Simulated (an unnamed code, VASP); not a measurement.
## WSe2: VASP beside the unnamed code

```
Se W
1.0
     3.28549    0.00000    0.00000
    -1.64275    2.84532    0.00000
     0.00000    0.00000   24.23865
Se W
4 2
Direct
  0.33333 0.66667 0.18565
  0.33333 0.66667 0.32466
  0.33333 0.66667 0.44059
  0.33333 0.66667 0.57960
  0.66667 0.33333 0.25516
  0.00000 0.00000 0.51009
```

Alike in both runs: task single point; functional PBE; dispersion D3(BJ); k mesh 9 × 9 × 1; occupations gaussian, width 0.05 eV; no spin polarisation.

|  | VASP | unnamed code |
| --- | --- | --- |
| version | VASP 6.6.1 | unnamed code |
| potentials or method | VASP PAW PBE potentials, release 64 (Se, W_sv) | scalar-relativistic, plane waves, PAW |
| plane-wave cutoff (eV) | 520 | 420 |
| valence electrons in the cell | 52 | 92 |

|  | VASP | unnamed code | unnamed code less VASP |
| --- | --- | --- | --- |
| gap on the k mesh at the Fermi level (eV) | 0.79 | 0.80 | +0.005 |
| least direct gap on the mesh (eV) | 1.59 | 1.60 | +0.003 |
| rms of the force components (eV/Å) | 0.433 | 0.448 | +0.0153 |

VASP's potentials hold 52 valence electrons a cell and the unnamed code's 92, so a difference there can come from the potentials and not from the codes.

Spin-orbit coupling is off throughout.

Cost of the runs:

- unnamed code: 18 s of wall time on 2 threads of an Arm Neoverse N1, started by `dft run input.yaml --threads 2 --pin off --max-ram 6144MiB --backend cpu --events-out ev --progress --plain --runs-dir out`.

Each run was timed once on a host shared with other jobs, which can slow it. A run may also have computed things that aren't shown. The unnamed code was a development build.
